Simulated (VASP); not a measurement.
# TiAl (R-3m) in VASP: notebook

TiAl is run at these levels: PBEsol; tasks: single point.

Program: VASP 6.6.1. These are calculated values, not measurements. Logs are shortened: lines on timing, memory, paths and dates and some standing lists are left out, and cuts for length are marked.

## 1. The cell of the first run

Symmetry: R-3m, No. 166, trigonal system. Conventional cell: a = 4.606 Å, b = 4.606 Å, c = 5.246 Å, α = 90.00°, β = 90.00°, γ = 120.00°. Ti (site symmetry -3m) has 8 Al at 2.62 to 2.80 Å and 6 Ti at 3.18 Å within 3.5 Å. Within 3.5 Å of Al (site symmetry -3m) lie 8 Ti at 2.62 to 2.80 Å and 6 Al at 3.18 Å.

## 2. Single point, PBEsol

File INCAR:

```
SYSTEM = TiAl
PREC = Accurate ; ENCUT = 520
EDIFF = 1E-7 ; ISMEAR = 0
SIGMA = 0.15 ; LREAL = .FALSE.
LASPH = .TRUE. ; NELM = 60
ALGO = Fast ; ISIF = 2
LWAVE = .FALSE. ; LCHARG = .TRUE.
GGA = PS ; LELF = .TRUE.
LVHAR = .TRUE. ; NBANDS = 14
```

File KPOINTS:

```
regular mesh
0
G
  16 16 16
  0 0 0
```

File POSCAR:

```
TiAl
1.0
    3.1809095539     -0.0759944262     -0.0759944262
   -0.0759944262      3.1809095539     -0.0759944262
   -0.0759944262     -0.0759944262      3.1809095539
Ti Al
1 1
Direct
    0.0000000000      0.0000000000      0.0000000000
    0.5000000000      0.5000000000      0.5000000000
```

Potentials or basis: VASP PAW PBE potentials, release 64 (Ti_sv, Al).

On the command line:

```
$ cat potpaw_PBE.64/Ti_sv/POTCAR potpaw_PBE.64/Al/POTCAR > POTCAR
$ mpirun -np 1 vasp_std > vasp.out
```

OUTCAR:

```text
SYSTEM = TiAl
   PREC = Accurate
   ENCUT = 520
   EDIFF = 1E-7
   ISMEAR = 0
   LREAL = .FALSE.
   LASPH = .TRUE.
   NELM = 60
   ISIF = 2
   GGA = PS

 ion  position               nearest neighbor table
   1  0.000  0.000  0.000-   2 2.62   2 2.62   2 2.80   2 2.80   2 2.80   2 2.80   2 2.80   2 2.80

   2  0.500  0.500  0.500-   1 2.62   1 2.62   1 2.80   1 2.80   1 2.80   1 2.80   1 2.80   1 2.80

  LATTYP: Found a trigonal (rhomboedric) cell.
 ALAT       =     3.1827246026
 COS(alpha) =    -0.0471569688

  Lattice vectors:

 A1 = (   3.1809095539,  -0.0759944262,  -0.0759944262)
 A2 = (  -0.0759944262,   3.1809095539,  -0.0759944262)
 A3 = (  -0.0759944262,  -0.0759944262,   3.1809095539)

Analysis of symmetry for initial positions (statically):
=====================================================================
 Subroutine PRICEL returns:
 Original cell was already a primitive cell.

 Routine SETGRP: Setting up the symmetry group for a
 trigonal (rhombohedral) supercell.

 Subroutine GETGRP returns: Found 12 space group operations
 (whereof 12 operations were pure point group operations)
 out of a pool of 12 trial point group operations.

The static configuration has the point symmetry D_3d.

Analysis of symmetry for dynamics (positions and initial velocities):
=====================================================================
 Subroutine PRICEL returns:
 Original cell was already a primitive cell.

 Routine SETGRP: Setting up the symmetry group for a
 trigonal (rhombohedral) supercell.

 Subroutine GETGRP returns: Found 12 space group operations
 (whereof 12 operations were pure point group operations)
 out of a pool of 12 trial point group operations.

The dynamic configuration has the point symmetry D_3d.

 Subroutine INISYM returns: Found 12 space group operations
 (whereof 12 operations are pure point group operations),
 and found     1 'primitive' translations

----------------------------------------------------------------------------------------

                                     Primitive cell

  volume of cell :      32.1290

  direct lattice vectors                    reciprocal lattice vectors
     3.180909554 -0.075994426 -0.075994426     0.314743576  0.007703514  0.007703514
    -0.075994426  3.180909554 -0.075994426     0.007703514  0.314743576  0.007703514
    -0.075994426 -0.075994426  3.180909554     0.007703514  0.007703514  0.314743576

  length of vectors
     3.182724603  3.182724603  3.182724603     0.314932067  0.314932067  0.314932067

  position of ions in fractional coordinates (direct lattice)
     0.000000000  0.000000000  0.000000000
     0.500000000  0.500000000  0.500000000

  ion indices of the primitive-cell ions
   primitive index   ion index
                 1           1
                 2           2

----------------------------------------------------------------------------------------

 KPOINTS: regular mesh

Automatic generation of k-mesh.
 Grid dimensions read from file:
 generate k-points for:   16   16   16

 Generating k-lattice:

  Cartesian coordinates                     Fractional coordinates (reciprocal lattice)
     0.019671474  0.000481470  0.000481470     0.062500000 -0.000000000  0.000000000
     0.000481470  0.019671474  0.000481470    -0.000000000  0.062500000  0.000000000
     0.000481470  0.000481470  0.019671474     0.000000000  0.000000000  0.062500000

  Length of vectors
     0.019683254  0.019683254  0.019683254

  Shift w.r.t. Gamma in fractional coordinates (k-lattice)
     0.000000000  0.000000000  0.000000000

 Subroutine IBZKPT returns following result:
 ===========================================

 Found    417 irreducible k-points:

 Following reciprocal coordinates:
            Coordinates               Weight
  0.000000  0.000000  0.000000      1.000000
  0.062500  0.000000  0.000000      6.000000
  0.125000  0.000000  0.000000      6.000000
  0.187500  0.000000  0.000000      6.000000
  0.250000  0.000000  0.000000      6.000000
  0.312500  0.000000  0.000000      6.000000
[... 16 lines left out ...]
 -0.125000  0.062500 -0.000000     12.000000
 -0.062500  0.062500  0.000000      6.000000
 [... further k-points ...]
   k-points           NKPTS =    417   k-points in BZ     NKDIM =    417   number of bands    NBANDS=     14
   number of dos      NEDOS =    301   number of ions     NIONS =      2
   total plane-waves  NPLWV =  13824
   dimension x,y,z NGX =    24 NGY =   24 NGZ =   24
   dimension x,y,z NGXF=    48 NGYF=   48 NGZF=   48
   ions per type =               1   1
   NGX,Y,Z   is equivalent  to a cutoff of  12.54, 12.54, 12.54 a.u.
   NGXF,Y,Z  is equivalent  to a cutoff of  25.07, 25.07, 25.07 a.u.
 SYSTEM =  TiAl
   PREC   = accura    normal or accurate (medium, high low for compatibility)
   ISTART =      0    job   : 0-new  1-cont  2-samecut
   ICHARG =      2    charge: 1-file 2-atom 10-const
   ISPIN  =      1    spin polarized calculation?
   LNONCOLLINEAR =      F non collinear calculations
   LSORBIT =      F    spin-orbit coupling
   LASPH  =      T    aspherical Exc in radial PAW
   ENCUT  =  520.0 eV  38.22 Ry    6.18 a.u.   5.92  5.92  5.92*2*pi/ulx,y,z
   NELM   =     60;   NELMIN=  2; NELMDL= -5     # of ELM steps
   EDIFF  = 0.1E-06   stopping-criterion for ELM
   LREAL  =      F    real-space projection
   EDIFFG = 0.1E-05   stopping-criterion for IOM
   NSW    =      0    number of steps for IOM
   IBRION =     -1    ionic relax: 0-MD 1-quasi-New 2-CG
   NFREE  =      0    steps in history (QN), initial steepest desc. (CG)
   ISIF   =      2    stress and relaxation
   ISYM   =      2    0-nonsym 1-usesym 2-fastsym
   POTIM  = 0.5000    time-step for ionic-motion
   TEBEG  =    0.0;   TEEND  =   0.0 temperature during run
   PSTRESS=    0.0 pullay stress
   NELECT =      15.0000    total number of electrons
   NUPDOWN=      -1.0000    fix difference up-down
   EMIN   =  10.00;   EMAX   =-10.00  energy-range for DOS
   EFERMI =   0.00;   METHOD = LEGACY
   ISMEAR =     0;   SIGMA  =   0.15  broadening in eV -4-tet -1-fermi 0-gaus
   EFERMI_NEDOS =   21; number of points for ismear=-14 and -15
   IALGO  =     68    algorithm
   IMIX   =      4    mixing-type and parameters
     AMIX     =   0.40;   BMIX     =  1.00
     AMIX_MAG =   1.60;   BMIX_MAG =  1.00
  volume/ion in A,a.u.               =      16.06       108.41
  Fermi-wavevector in a.u.,A,eV,Ry     =   1.270007  2.399964 21.945065  1.612917
  Thomas-Fermi vector in A             =   2.403017
   LORBIT       =      0    0 simple, 1 ext, 2 COOP (PROOUT), +10 PAW based schemes
   GGA     = PS    functional components
   LHFCALC =     F    Hartree Fock is set to
   AEXX    =    0.0000 exact exchange contribution
   IVDW    =     0    specifies the selected vdW correction
   LEPSILON=     F    determine dielectric tensor
   LRPA    =     F    only Hartree local field effects (RPA)
 non-spin polarized calculation
 RMM-DIIS sequential band-by-band and
 Gauss-broadening in eV      SIGMA  =   0.15
  energy-cutoff  :      520.00
  volume of cell :       32.13
 maximum number of plane-waves:       882
   NGX = 11   NGY = 11   NGZ = 11

 number of electron      14.9999986 magnetization

 Free energy of the ion-electron system (eV)
  ---------------------------------------------------
  ext. energy  EPLUGINS =         0.00000000
  ---------------------------------------------------
  free energy    TOTEN  =       -12.91412897 eV

  energy without entropy =      -12.88427719  energy(sigma->0) =      -12.89920308

 E-fermi :   8.6169     XC(G=0): -11.1863

 val. band max:        8.6164343361   @ k =   0.5000   0.0000   0.0000
 cond. band min:       8.6174844644   @ k =  -0.1875   0.3750   0.1875
 fundamental gap:      0.0010501284
 Fermi energy:         8.6169054874

 k-point     1 :       0.0000    0.0000    0.0000
  band No.  band energies     occupation
      1     -47.9984      2.00000
      2     -24.3274      2.00000
      3     -24.2900      2.00000
      4     -24.2900      2.00000
      5      -0.5759      2.00000
      6       7.2447      2.00000
      7       7.2447      2.00000
      8      10.2307      0.00000
      9      10.5108      0.00000
     10      10.5108      0.00000
     11      12.9814      0.00000
     12      13.1982      0.00000
     13      13.1982      0.00000
     14      17.5699      0.00000

 k-point     2 :       0.0625    0.0000    0.0000
  band No.  band energies     occupation
      1     -47.9979      2.00000
      2     -24.3294      2.00000
      3     -24.2940      2.00000
      4     -24.2894      2.00000
      5      -0.5133      2.00000
      6       7.2139      2.00000
      7       7.2722      2.00000
      8      10.1457      0.00000
      9      10.4116      0.00000
     10      10.4876      0.00000
     11      12.8142      0.00000
     12      13.2577      0.00000
     13      13.3400      0.00000
     14      17.4869      0.00000

 k-point     3 :       0.1250    0.0000    0.0000
  band No.  band energies     occupation
      1     -47.9963      2.00000
      2     -24.3391      2.00000
      3     -24.3016      2.00000
      4     -24.2878      2.00000
      5      -0.3265      2.00000
      6       7.0933      2.00000
      7       7.3523      2.00000
      8       9.9004      0.00000
      9      10.1679      0.00000
     10      10.4782      0.00000
     11      12.2537      0.00000
     12      13.6652      0.00000
     13      13.7133      0.00000
     14      17.2385      0.00000
[... 324 lines left out ...]
 k-point    23 :      -0.1250    0.0625   -0.0000
  band No.  band energies     occupation
      1     -47.9957      2.00000
      2     -24.3388      2.00000
      3     -24.3046      2.00000
      4     -24.2901      2.00000
      5      -0.2790      2.00000
      6       7.1416      2.00000
      7       7.3460      2.00000
      8       9.8105      0.00000
      9      10.1133      0.00000
     10      10.3725      0.00000
     11      12.3960      0.00000
     12      13.4925      0.00000
     13      13.8024      0.00000
     14      17.4002      0.00000

 k-point    24 :      -0.0625    0.0625    0.0000
  band No.  band energies     occupation
      1     -47.9973      2.00000
      2     -24.3307      2.00000
      3     -24.2965      2.00000
      4     -24.2909      2.00000
      5      -0.4579      2.00000
      6       7.2342      2.00000
      7       7.2696      2.00000
      8      10.0717      0.00000
      9      10.3646      0.00000
     10      10.3729      0.00000
     11      12.8583      0.00000
     12      13.1965      0.00000
     13      13.4376      0.00000
     14      17.5739      0.00000

 [... further k-points ...]

------------------------ aborting loop because EDIFF is reached ----------------------------------------

  FORCE on cell =-STRESS in cart. coord.  units (eV):
  Direction    XX          YY          ZZ          XY          YZ          ZX
  --------------------------------------------------------------------------------------
  -------------------------------------------------------------------------------------
  Total       -0.3237583     -0.3237583     -0.3237583      0.9468520      0.9468520      0.9468520
  in kB      -16.1448386    -16.1448386    -16.1448386     47.2166149     47.2166149     47.2166149
  external PRESSURE =     -16.1448386 kB  Pullay stress =       0.0000000 kB

 VOLUME and BASIS-vectors are now :
 -----------------------------------------------------------------------------
  energy-cutoff  :      520.00
  volume of cell :       32.13
      direct lattice vectors                 reciprocal lattice vectors
     3.180909554 -0.075994426 -0.075994426     0.314743576  0.007703514  0.007703514
    -0.075994426  3.180909554 -0.075994426     0.007703514  0.314743576  0.007703514
    -0.075994426 -0.075994426  3.180909554     0.007703514  0.007703514  0.314743576

 POSITION                                       TOTAL-FORCE (eV/Angst)
 -----------------------------------------------------------------------------------
      0.00000      0.00000      0.00000        -0.000000     -0.000000      0.000000
      1.51446      1.51446      1.51446         0.000000      0.000000      0.000000
 -----------------------------------------------------------------------------------
    total drift:                                0.000000      0.000000      0.000000

  FREE ENERGIE OF THE ION-ELECTRON SYSTEM (eV)
  ---------------------------------------------------
  free  energy   TOTEN  =       -12.9141289735 eV

  energy  without entropy=      -12.8842771868  energy(sigma->0) =      -12.89920308
```

Run time: 1.9 min. Hardware: 1 thread of Intel Xeon 6975P-C (Granite Rapids), shared host; peak memory 0.29 GiB.

What came out:

```
Free energy            : -12.9141 eV
Pressure               : -1.6 GPa
Band gap on the k mesh : zero (an odd number of electrons rules out a gap without spin polarisation)
```

Stress tensor (GPa, compression positive):
```
-1.61  4.72  4.72
 4.72 -1.61  4.72
 4.72  4.72 -1.61
```

Levels at points of the mesh, in eV from the Fermi level:
| k point | band 4 | band 5 | band 6 | band 7 | band 8 | band 9 | band 10 | band 11 |
| --- | --- | --- | --- | --- | --- | --- | --- | --- |
| (0.00, 0.00, 0.00) | -32.91 | -9.19 | -1.37 | -1.37 | 1.61 | 1.89 | 1.89 | 4.36 |
| (0.50, 0.00, 0.00) | -32.89 | -5.93 | -5.12 | -0.55 | 0.00 | 0.42 | 2.01 | 3.06 |
| (0.50, 0.50, 0.00) | -32.89 | -4.96 | -2.30 | -1.71 | -1.43 | 0.71 | 0.76 | 2.79 |
| (0.50, 0.50, 0.50) | -33.04 | -3.13 | -3.13 | -2.85 | 0.59 | 2.66 | 2.66 | 2.84 |

Caveat: the PAW data sets were made with another functional, which shifts forces and pressure a little.

## 3. Single point, PBEsol

File INCAR:

```
SYSTEM = TiAl
  PREC = Accurate
  ENCUT = 520
  EDIFF = 1E-6
  ISMEAR = 0
  SIGMA = 0.15
  LREAL = .False.
  LASPH = .True.
  NELM = 100
  ALGO = Fast
  ISIF = 2
  LWAVE = .False.
  LCHARG = .True.
  GGA = PS
  LELF = .True.
  LVHAR = .True.
  NBANDS = 14
```

File KPOINTS:

```
regular mesh
0
Gamma
  16 16 16
  0 0 0
```

File POSCAR:

```
TiAl
1.0
    3.1811744159      0.0826279069      0.0826279069
    0.0826279069      3.1811744159      0.0826279069
    0.0826279069      0.0826279069      3.1811744159
Ti Al
1 1
Direct
    0.0000000000      0.0000000000      0.0000000000
    0.5000000000      0.5000000000      0.5000000000
```

Potentials or basis: VASP PAW PBE potentials, release 64 (Ti_sv, Al).

On the command line:

```
$ cat potpaw_PBE.64/Ti_sv/POTCAR potpaw_PBE.64/Al/POTCAR > POTCAR
$ mpirun -np 1 vasp_std > vasp.out
```

It took 86 s on 1 thread of Intel Xeon 6975P-C (Granite Rapids), shared host; peak memory 0.3 GiB.

It converged, with:

| Property | Result |
| --- | --- |
| Free energy | -12.9344 eV |
| Pressure | -1.7 GPa |
| Band gap on the k mesh | zero (an odd number of electrons rules out a gap without spin polarisation) |

Stress tensor (GPa, compression positive):
```
-1.67 -2.42 -2.42
-2.42 -1.67 -2.42
-2.42 -2.42 -1.67
```

Levels at points of the mesh, in eV from the Fermi level:
```
           k point  band 3  band 4  band 5  band 6  band 7  band 8  band 9  band 10  band 11  band 12
(0.00, 0.00, 0.00)  -32.95  -32.87   -9.17   -1.36   -1.36    1.70    1.70     2.00     4.44     4.44
(0.50, 0.00, 0.00)  -32.94  -32.88   -5.91   -5.10   -0.57    0.10    0.36     2.00     3.06     6.57
(0.50, 0.50, 0.00)  -33.06  -32.89   -4.94   -2.28   -1.69   -1.42    0.72     0.76     2.78     4.59
(0.50, 0.50, 0.50)  -33.07  -33.01   -3.22   -2.92   -2.92    0.48    2.63     2.84     2.84     3.35
```

Caveat: the PAW data sets were made with another functional, which shifts forces and pressure a little.
